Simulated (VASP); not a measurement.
## Zn: single point with LDA

Crystal: Zn.

```xyz
1
Lattice="-1.5936 1.7766 1.7460 1.5039 -1.5066 1.3864 1.5441 1.4572 -1.4760" Properties=species:S:1:pos:R:3 pbc="T T T"
Zn    0.0000    0.0000    0.0000
```

```yaml
Program: VASP 6.6.1
Task: single point
Functional: LDA
Potentials_or_basis: VASP PAW LDA potentials, release 64 (Zn)
Cutoff: 520 eV
k_mesh: 18 × 20 × 20
Occupations: gaussian, width 0.1 eV
Spin: no spin polarisation
Dipole_correction: no
Further_INCAR_settings: ALGO = Fast; EDIFF = 1e-07; NBANDS = 12
```

```json
{
 "Pressure": "-5.8 GPa",
 "Band gap on the k mesh": "zero (bands 6 and 7 overlap by 6.20 eV)"
}
```

Stress tensor (GPa, compression positive):
```
-8.21 -0.66  0.48
-0.66 -4.24 -1.74
 0.48 -1.74 -5.02
```

Levels at points of the mesh, in eV from the Fermi level:
| k point | band 2 | band 3 | band 4 | band 5 | band 6 | band 7 | band 8 | band 9 | band 10 | band 11 |
| --- | --- | --- | --- | --- | --- | --- | --- | --- | --- | --- |
| (0.00, 0.00, 0.00) | -8.11 | -7.96 | -7.53 | -7.27 | -7.23 | 14.22 | 18.08 | 18.87 | 19.35 | 21.51 |
| (0.50, 0.00, 0.00) | -8.27 | -7.25 | -7.17 | -7.08 | -3.44 | -2.83 | 13.49 | 14.85 | 17.21 | 19.25 |
| (0.00, 0.50, 0.00) | -8.19 | -7.29 | -7.27 | -6.92 | -2.05 | 0.02 | 8.17 | 12.50 | 14.31 | 18.38 |
| (0.50, 0.50, 0.00) | -8.15 | -7.33 | -7.27 | -7.02 | -2.69 | -1.11 | 10.82 | 14.47 | 14.97 | 18.57 |
| (0.00, 0.00, 0.50) | -8.17 | -7.31 | -7.26 | -6.96 | -2.42 | -0.63 | 8.68 | 12.99 | 15.80 | 19.78 |
| (0.50, 0.00, 0.50) | -8.23 | -7.24 | -7.23 | -7.02 | -2.68 | -1.14 | 9.86 | 14.04 | 14.42 | 18.56 |
| (0.00, 0.50, 0.50) | -7.95 | -7.50 | -7.39 | -6.82 | -1.73 | 0.68 | 9.79 | 13.26 | 14.40 | 17.00 |
| (0.50, 0.50, 0.50) | -8.35 | -7.28 | -7.03 | -6.84 | 3.20 | 4.76 | 5.25 | 7.30 | 8.92 | 9.44 |

Run time: 2.6 min on 1 thread of Intel(R) Xeon(R) 6975P-C (Granite Rapids) (shared host), peak memory 0.68 GiB.

Caveat: the cell stands under tension.
